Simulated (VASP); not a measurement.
# KNaICl (P4/mmm) in VASP: single point with LDA

Aim: the single point of KNaICl with LDA.

All numbers are computed with VASP 6.6.1; they aren't measurements. Logs are shortened: lines on timing, memory, paths and dates and some standing lists are left out, and cuts for length are marked.

## Step 1: The cell of the first run

The structure is tetragonal, space group P4/mmm (No. 123). Conventional cell: a = 4.510 Å, b = 4.510 Å, c = 6.819 Å, α = 90.00°, β = 90.00°, γ = 90.00°. Within 4.2 Å of K (site symmetry 4/mmm) lie 4 Cl at 3.19 Å and 2 I at 3.41 Å. Within 4.2 Å of Na (site symmetry 4/mmm) lie 4 I at 3.19 Å and 2 Cl at 3.41 Å. Within 4.2 Å of I (site symmetry 4/mmm) lie 4 Na at 3.19 Å and 2 K at 3.41 Å. Within 4.2 Å of Cl (site symmetry 4/mmm) lie 4 K at 3.19 Å and 2 Na at 3.41 Å.

## Step 2: Single point, LDA

INCAR reads:

```
SYSTEM = KNaICl
PREC     = Accurate       ! precision mode
ENCUT    = 520            ! plane-wave cutoff, eV
EDIFF    = 1E-6           ! SCF threshold, eV
ISMEAR   = 0              ! smearing method
SIGMA    = 0.05           ! smearing width, eV
LREAL    = .False.        ! projectors in reciprocal space
LASPH    = .True.         ! aspherical terms in the spheres
NELM     = 80             ! most SCF steps
ALGO     = Normal         ! electronic algorithm
ISIF     = 2              ! what is computed and relaxed
LWAVE    = .False.        ! write WAVECAR
LCHARG   = .False.        ! write CHGCAR
GGA      = CA             ! functional
NBANDS   = 23             ! bands
```

KPOINTS reads:

```
Automatic mesh
0
Gamma
  6 6 4
  0 0 0
```

POSCAR reads:

```
KNaICl
1.0
    4.5104000000      0.0000000000      0.0000000000
    0.0000000000      4.5104000000      0.0000000000
    0.0000000000      0.0000000000      6.8190640000
K Na I Cl
1 1 1 1
Direct
    0.5000000000      0.5000000000      0.5000000000
    0.0000000000      0.0000000000      0.0000000000
    0.5000000000      0.5000000000      0.0000000000
    0.0000000000      0.0000000000      0.5000000000
```

Potentials or basis: VASP PAW LDA potentials, release 64 (K_sv, Na_pv, I, Cl).

On the command line:

```bash
$ cat potpaw_LDA.64/K_sv/POTCAR potpaw_LDA.64/Na_pv/POTCAR potpaw_LDA.64/I/POTCAR potpaw_LDA.64/Cl/POTCAR > POTCAR
$ mpirun -np 1 vasp_std > vasp.out
```

OUTCAR:

```text
SYSTEM = KNaICl
   PREC = Accurate
   ENCUT = 520
   EDIFF = 1E-6
   ISMEAR = 0
   LREAL = .False.
   LASPH = .True.
   NELM = 80
   ISIF = 2
   GGA = CA

 ion  position               nearest neighbor table
   1  0.500  0.500  0.500-   4 3.19   4 3.19   4 3.19   4 3.19   3 3.41   3 3.41
   2  0.000  0.000  0.000-
   3  0.500  0.500  0.000-   1 3.41   1 3.41
   4  0.000  0.000  0.500-   1 3.19   1 3.19   1 3.19   1 3.19

  LATTYP: Found a simple tetragonal cell.
 ALAT       =     4.5104000000
 C/A-ratio  =     1.5118534941

  Lattice vectors:

 A1 = (   4.5104000000,   0.0000000000,   0.0000000000)
 A2 = (   0.0000000000,   4.5104000000,   0.0000000000)
 A3 = (   0.0000000000,   0.0000000000,   6.8190640000)

Analysis of symmetry for initial positions (statically):
=====================================================================
 Subroutine PRICEL returns:
 Original cell was already a primitive cell.

 Routine SETGRP: Setting up the symmetry group for a
 simple tetragonal supercell.

 Subroutine GETGRP returns: Found 16 space group operations
 (whereof 16 operations were pure point group operations)
 out of a pool of 16 trial point group operations.

The static configuration has the point symmetry D_4h.

Analysis of symmetry for dynamics (positions and initial velocities):
=====================================================================
 Subroutine PRICEL returns:
 Original cell was already a primitive cell.

 Routine SETGRP: Setting up the symmetry group for a
 simple tetragonal supercell.

 Subroutine GETGRP returns: Found 16 space group operations
 (whereof 16 operations were pure point group operations)
 out of a pool of 16 trial point group operations.

The dynamic configuration has the point symmetry D_4h.

 Subroutine INISYM returns: Found 16 space group operations
 (whereof 16 operations are pure point group operations),
 and found     1 'primitive' translations

----------------------------------------------------------------------------------------

                                     Primitive cell

  volume of cell :     138.7250

  direct lattice vectors                    reciprocal lattice vectors
     4.510400000  0.000000000  0.000000000     0.221709826  0.000000000  0.000000000
     0.000000000  4.510400000  0.000000000     0.000000000  0.221709826  0.000000000
     0.000000000  0.000000000  6.819064000     0.000000000  0.000000000  0.146647692

  length of vectors
     4.510400000  4.510400000  6.819064000     0.221709826  0.221709826  0.146647692

  position of ions in fractional coordinates (direct lattice)
     0.500000000  0.500000000  0.500000000
     0.000000000  0.000000000  0.000000000
     0.500000000  0.500000000  0.000000000
     0.000000000  0.000000000  0.500000000

  ion indices of the primitive-cell ions
   primitive index   ion index
                 1           1
                 2           2
                 3           3
                 4           4

----------------------------------------------------------------------------------------

 KPOINTS: Automatic mesh

Automatic generation of k-mesh.
 Grid dimensions read from file:
 generate k-points for:    6    6    4

 Generating k-lattice:

  Cartesian coordinates                     Fractional coordinates (reciprocal lattice)
     0.036951638  0.000000000  0.000000000     0.166666667  0.000000000  0.000000000
     0.000000000  0.036951638  0.000000000     0.000000000  0.166666667  0.000000000
     0.000000000  0.000000000  0.036661923     0.000000000  0.000000000  0.250000000

  Length of vectors
     0.036951638  0.036951638  0.036661923

  Shift w.r.t. Gamma in fractional coordinates (k-lattice)
     0.000000000  0.000000000  0.000000000

 Subroutine IBZKPT returns following result:
 ===========================================

 Found     30 irreducible k-points:

 Following reciprocal coordinates:
            Coordinates               Weight
  0.000000  0.000000  0.000000      1.000000
  0.166667  0.000000  0.000000      4.000000
  0.333333  0.000000  0.000000      4.000000
  0.500000  0.000000  0.000000      2.000000
  0.166667  0.166667  0.000000      4.000000
  0.333333  0.166667  0.000000      8.000000
[... 16 lines left out ...]
  0.333333  0.000000  0.500000      4.000000
  0.500000  0.000000  0.500000      2.000000
 [... further k-points ...]
   k-points           NKPTS =     30   k-points in BZ     NKDIM =     30   number of bands    NBANDS=     23
   number of dos      NEDOS =    301   number of ions     NIONS =      4
   total plane-waves  NPLWV =  69984
   dimension x,y,z NGX =    36 NGY =   36 NGZ =   54
   dimension x,y,z NGXF=    72 NGYF=   72 NGZF=  108
   ions per type =               1   1   1   1
   NGX,Y,Z   is equivalent  to a cutoff of  13.27, 13.27, 13.16 a.u.
   NGXF,Y,Z  is equivalent  to a cutoff of  26.54, 26.54, 26.33 a.u.
 SYSTEM =  KNaICl
   PREC   = accura    normal or accurate (medium, high low for compatibility)
   ISTART =      0    job   : 0-new  1-cont  2-samecut
   ICHARG =      2    charge: 1-file 2-atom 10-const
   ISPIN  =      1    spin polarized calculation?
   LNONCOLLINEAR =      F non collinear calculations
   LSORBIT =      F    spin-orbit coupling
   LASPH  =      T    aspherical Exc in radial PAW
   ENCUT  =  520.0 eV  38.22 Ry    6.18 a.u.   8.39  8.39 12.68*2*pi/ulx,y,z
   NELM   =     80;   NELMIN=  2; NELMDL= -5     # of ELM steps
   EDIFF  = 0.1E-05   stopping-criterion for ELM
   LREAL  =      F    real-space projection
   EDIFFG = 0.1E-04   stopping-criterion for IOM
   NSW    =      0    number of steps for IOM
   IBRION =     -1    ionic relax: 0-MD 1-quasi-New 2-CG
   NFREE  =      0    steps in history (QN), initial steepest desc. (CG)
   ISIF   =      2    stress and relaxation
   ISYM   =      2    0-nonsym 1-usesym 2-fastsym
   POTIM  = 0.5000    time-step for ionic-motion
   TEBEG  =    0.0;   TEEND  =   0.0 temperature during run
   PSTRESS=    0.0 pullay stress
   NELECT =      30.0000    total number of electrons
   NUPDOWN=      -1.0000    fix difference up-down
   EMIN   =  10.00;   EMAX   =-10.00  energy-range for DOS
   EFERMI =   0.00;   METHOD = LEGACY
   ISMEAR =     0;   SIGMA  =   0.05  broadening in eV -4-tet -1-fermi 0-gaus
   EFERMI_NEDOS =   21; number of points for ismear=-14 and -15
   IALGO  =     38    algorithm
   IMIX   =      4    mixing-type and parameters
     AMIX     =   0.40;   BMIX     =  1.00
     AMIX_MAG =   1.60;   BMIX_MAG =  1.00
  volume/ion in A,a.u.               =      34.68       234.04
  Fermi-wavevector in a.u.,A,eV,Ry     =   0.982646  1.856931 13.137684  0.965593
  Thomas-Fermi vector in A             =   2.113744
   LORBIT       =      0    0 simple, 1 ext, 2 COOP (PROOUT), +10 PAW based schemes
   GGA     = CA    functional components
   LHFCALC =     F    Hartree Fock is set to
   AEXX    =    0.0000 exact exchange contribution
   IVDW    =     0    specifies the selected vdW correction
   LEPSILON=     F    determine dielectric tensor
   LRPA    =     F    only Hartree local field effects (RPA)
 non-spin polarized calculation
 Gauss-broadening in eV      SIGMA  =   0.05
  energy-cutoff  :      520.00
  volume of cell :      138.73
 maximum number of plane-waves:      3757
 NGX is ok and might be reduce to    36

 number of electron      29.9999995 magnetization

 Free energy of the ion-electron system (eV)
  ---------------------------------------------------
  ext. energy  EPLUGINS =         0.00000000
  ---------------------------------------------------
  free energy    TOTEN  =       -13.11234110 eV

  energy without entropy =      -13.11234110  energy(sigma->0) =      -13.11234110

 E-fermi :  -0.6346     XC(G=0):  -7.8339

 val. band max:       -0.9690763400   @ k =   0.5000   0.0000   0.0000
 cond. band min:       2.7093311966   @ k =   0.0000   0.0000   0.0000
 fundamental gap:      3.6784075366
 Fermi energy:        -0.6345598057

 k-point     1 :       0.0000    0.0000    0.0000
  band No.  band energies     occupation
      1     -28.3431      2.00000
      2     -23.1976      2.00000
      3     -23.1976      2.00000
      4     -23.1912      2.00000
      5     -13.1474      2.00000
      6     -12.1680      2.00000
[... 15 lines left out ...]
     22       7.3309      0.00000
     23       7.5422      0.00000

 k-point     2 :       0.1667    0.0000    0.0000
  band No.  band energies     occupation
      1     -28.3423      2.00000
      2     -23.1986      2.00000
      3     -23.1975      2.00000
      4     -23.1911      2.00000
      5     -13.1955      2.00000
      6     -12.1658      2.00000
[... 15 lines left out ...]
     22       7.4941      0.00000
     23       7.6921      0.00000

 k-point     3 :       0.3333    0.0000    0.0000
  band No.  band energies     occupation
      1     -28.3407      2.00000
      2     -23.2004      2.00000
      3     -23.1972      2.00000
      4     -23.1910      2.00000
      5     -13.2810      2.00000
      6     -12.1616      2.00000
[... 15 lines left out ...]
     22       7.5712      0.00000
     23       7.6120      0.00000

 k-point     4 :       0.5000    0.0000    0.0000
  band No.  band energies     occupation
      1     -28.3399      2.00000
      2     -23.2013      2.00000
      3     -23.1970      2.00000
      4     -23.1910      2.00000
      5     -13.3198      2.00000
      6     -12.1595      2.00000
[... 15 lines left out ...]
     22       7.4749      0.00000
     23       7.6486      0.00000

 k-point     5 :       0.1667    0.1667    0.0000
  band No.  band energies     occupation
      1     -28.3415      2.00000
      2     -23.1985      2.00000
      3     -23.1983      2.00000
      4     -23.1911      2.00000
      5     -13.2145      2.00000
      6     -12.1638      2.00000
[... 434 lines left out ...]
 k-point    22 :       0.1667    0.0000    0.5000
  band No.  band energies     occupation
      1     -28.3423      2.00000
      2     -23.1986      2.00000
      3     -23.1975      2.00000
      4     -23.1912      2.00000
      5     -13.1922      2.00000
      6     -12.3292      2.00000
[... 15 lines left out ...]
     22       7.9249      0.00000
     23       7.9329      0.00000

 k-point    23 :       0.3333    0.0000    0.5000
  band No.  band energies     occupation
      1     -28.3407      2.00000
      2     -23.2004      2.00000
      3     -23.1972      2.00000
      4     -23.1911      2.00000
      5     -13.2790      2.00000
      6     -12.3114      2.00000
[... 15 lines left out ...]
     22       7.6948      0.00000
     23       8.1653      0.00000

 k-point    24 :       0.5000    0.0000    0.5000
  band No.  band energies     occupation
      1     -28.3398      2.00000
      2     -23.2013      2.00000
      3     -23.1970      2.00000
      4     -23.1910      2.00000
      5     -13.3183      2.00000
      6     -12.3029      2.00000
[... 15 lines left out ...]
     22       7.9932      0.00000
     23       8.3769      0.00000

 [... further k-points ...]

------------------------ aborting loop because EDIFF is reached ----------------------------------------

  FORCE on cell =-STRESS in cart. coord.  units (eV):
  Direction    XX          YY          ZZ          XY          YZ          ZX
  --------------------------------------------------------------------------------------
  -------------------------------------------------------------------------------------
  Total       -1.8608736     -1.8608736     -1.5168837      0.0000000      0.0000000      0.0000000
  in kB      -21.4917896    -21.4917896    -17.5189463      0.0000000      0.0000000      0.0000000
  external PRESSURE =     -20.1675085 kB  Pullay stress =       0.0000000 kB

 VOLUME and BASIS-vectors are now :
 -----------------------------------------------------------------------------
  energy-cutoff  :      520.00
  volume of cell :      138.73
      direct lattice vectors                 reciprocal lattice vectors
     4.510400000  0.000000000  0.000000000     0.221709826  0.000000000  0.000000000
     0.000000000  4.510400000  0.000000000     0.000000000  0.221709826  0.000000000
     0.000000000  0.000000000  6.819064000     0.000000000  0.000000000  0.146647692

 POSITION                                       TOTAL-FORCE (eV/Angst)
 -----------------------------------------------------------------------------------
      2.25520      2.25520      3.40953         0.000000      0.000000      0.000000
      0.00000      0.00000      0.00000         0.000000      0.000000      0.000000
      2.25520      2.25520      0.00000         0.000000      0.000000      0.000000
      0.00000      0.00000      3.40953         0.000000      0.000000      0.000000
 -----------------------------------------------------------------------------------
    total drift:                                0.000000      0.000000      0.000000

  FREE ENERGIE OF THE ION-ELECTRON SYSTEM (eV)
  ---------------------------------------------------
  free  energy   TOTEN  =       -13.1123411009 eV

  energy  without entropy=      -13.1123411009  energy(sigma->0) =      -13.11234110
```

It took 87 s on 1 thread of Intel Xeon 8481C, shared host; peak memory 0.28 GiB.

What came out:

```
Free energy            : -13.1123 eV
Pressure               : -2.0 GPa
Band gap on the k mesh : 3.68 eV (least direct gap 3.71 eV)
```

Caveat: spin-orbit coupling is left out, which moves the levels of the heavy elements. A k mesh can miss the band edges.
